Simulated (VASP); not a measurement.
Write the native input for VASP 6.6.1 that does the following.

```
Task                   : single point
Functional             : PBE
Potentials or basis    : VASP PAW PBE potentials, release 64 (Ce)
Cutoff                 : 500 eV
k mesh                 : 6 × 6 × 6
Occupations            : gaussian, width 0.05 eV
Spin                   : collinear spin, ferromagnetic start
Starting moments       : [0.21] μB
Dipole correction      : no
Further INCAR settings : ALGO = Normal; EDIFF = 1e-06; NBANDS = 16
```

The structure of Ce lies in POSCAR:

```
Ce
1.0
    0.0000000000      2.3701945939      2.3701945939
    2.3701945939      0.0000000000      2.3701945939
    2.3701945939      2.3701945939      0.0000000000
Ce
1
Direct
    0.0000000000      0.0000000000      0.0000000000
```

The input as run:

INCAR

```
SYSTEM = Ce
PREC = Accurate
ENCUT = 500
EDIFF = 1E-6
ISMEAR = 0
SIGMA = 0.05
LREAL = .FALSE.
LASPH = .TRUE.
NELM = 200
ALGO = Normal
ISIF = 2
LWAVE = .FALSE.
LCHARG = .FALSE.
ISPIN = 2
MAGMOM = 0.21
LORBIT = 11
LMAXMIX = 6
GGA = PE
NBANDS = 16
GGA_COMPAT = .FALSE.
```

KPOINTS

```
regular mesh
0
G
  6 6 6
  0 0 0
```

Potentials or basis: VASP PAW PBE potentials, release 64 (Ce).

Launch:

```console
$ cat potpaw_PBE.64/Ce/POTCAR > POTCAR
$ mpirun -np 1 vasp_std > vasp.out
```

Results of the run:

```
Pressure                                              : -1.0 GPa
Band gap on the k mesh                                : zero (filled and empty bands overlap)
Net moment                                            : 0.01 μB per cell
Valence electrons inside the program's atomic spheres : Ce 9.91
```

Caveat: the k points lie up to 0.38 Å⁻¹ apart; the magnetic or orbital state may not be the lowest; spin-orbit coupling is left out, which moves the levels of the heavy elements; semilocal functionals describe open f shells poorly, which spoils levels, moments and volumes.

Wall time 32 s on 1 thread of Intel Xeon 8481C (shared host), peak memory 0.16 GiB.
